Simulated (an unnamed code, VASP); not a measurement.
# One calculation of Ti, two programs

File INCAR:

```
PREC     = Accurate       # precision mode
ENCUT    = 520            # plane-wave cutoff, eV
EDIFF    = 1E-6           # SCF threshold, eV
ISMEAR   = 0              # smearing method
SIGMA    = 0.15           # smearing width, eV
LREAL    = False          # projectors in reciprocal space
LASPH    = True           # aspherical terms in the spheres
NELM     = 100            # most SCF steps
ALGO     = Fast           # electronic algorithm
ISIF     = 2              # what is computed and relaxed
LWAVE    = False          # write WAVECAR
LCHARG   = False          # write CHGCAR
GGA      = PE             # functional
NBANDS   = 12             # bands
```

The input KPOINTS:

```
Automatic mesh
0
Gamma
  20 20 20
```

POSCAR

```
Ti
1.0
    0.0000000000      2.0280627332      2.0280627332
    2.0280627332      0.0000000000      2.0280627332
    2.0280627332      2.0280627332      0.0000000000
Ti
1
Direct
    0.0000000000      0.0000000000      0.0000000000
```

Input for the unnamed code:

```yaml
crystal:
  lattice:
    - [0.0, 2.0280627332, 2.0280627332]
    - [2.0280627332, 0.0, 2.0280627332]
    - [2.0280627332, 2.0280627332, 0.0]
  atoms:
    - { symbol: Ti, position: [0.0, 0.0, 0.0] }
basis:
  ecutwfc: 520.0
kpoints:
  mp_grid: { grid: [20, 20, 20] }
hamiltonian:
  xc: pbe
  pseudopotentials: { kind: paw, paw: { folder: soft_1 } }
scf:
  occupations: { method: gaussian, width: 0.15 }
output:
  forces: true
  stress: true
  eigenvalues: true
```

Alike in both runs: task single point; functional PBE; k mesh 20 × 20 × 20; occupations gaussian, width 0.15 eV; no spin polarisation.

|  | VASP | unnamed code |
| --- | --- | --- |
| version | VASP 6.6.1 | unnamed code |
| potentials or method | VASP PAW PBE potentials, release 64 (Ti_sv) | scalar-relativistic, plane waves, PAW |
| plane-wave cutoff (eV) | 520 | 520 |
| valence electrons in the cell | 12 | 12 |

|  | VASP | unnamed code | unnamed code less VASP |
| --- | --- | --- | --- |
| gap on the k mesh at the Fermi level (eV) | none | none | - |
| pressure (GPa) | 4.4 | 4.8 | +0.33 |

A gap of «none» marks a metal or a gap that the smearing closes. With one functional, cell and mesh, what is left measures potentials, basis and numerics.

Cost of the runs:

|  | unnamed code | VASP |
| --- | --- | --- |
| wall time | 5.9 s | not given |
| run on | 1 thread | 1 core |
| processor | Arm Neoverse N1 | AMD EPYC 9R45 (Zen 5) |
| launch command | `dft run input.yaml --threads 1 --pin off --max-ram 2048MiB --backend cpu --events-out ev --progress --plain --runs-dir out` | `mpirun -np 1 vasp_std > vasp.out` |

Each run was timed once on a host shared with other jobs, which can slow it. A run may also have computed things that aren't shown. The unnamed code was a development build. These times show the scale of the cost.
